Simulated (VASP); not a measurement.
## Sr: single point with PBEsol

Crystal: Sr.

```
CELL_PARAMETERS angstrom
3.96531 0.00000 0.00000
-1.98266 3.43406 0.00000
0.00000 0.00000 3.69878
ATOMIC_POSITIONS crystal
Sr 0.00000 0.00000 0.00000
```

This isn't the form of Sr at room conditions, which is fcc.

| Property | Result |
| --- | --- |
| Program | VASP 6.6.1 |
| Task | single point |
| Functional | PBEsol |
| Potentials or basis | VASP PAW PBE potentials, release 64 (Sr_sv) |
| Cutoff | 520 eV |
| k mesh | 11 × 11 × 10 |
| Occupations | fermi-dirac, width 0.05 eV |
| Spin | no spin polarisation |
| Dipole correction | no |
| Further INCAR settings | ALGO = Normal; EDIFF = 1e-07; NBANDS = 11 |

- Pressure: 0.3 GPa
- Band gap on the k mesh: zero (bands 5 and 6 overlap by 0.45 eV)

Levels at points of the mesh, in eV from the Fermi level:
```csv
k point,band 2,band 3,band 4,band 5,band 6,band 7,band 8,band 9
"(0.00, 0.00, 0.00)",-18.33,-18.33,-18.29,-3.65,0.75,2.44,2.44,5.52
"(0.00, 0.00, 0.50)",-18.69,-18.29,-18.29,-1.34,-0.11,3.01,3.01,3.52
```

Wall time 40 s on 1 thread of Intel Xeon 8481C, on a shared host, peak memory 0.2 GiB.

Caveat: the PAW data sets were made with another functional, which shifts forces and pressure a little.
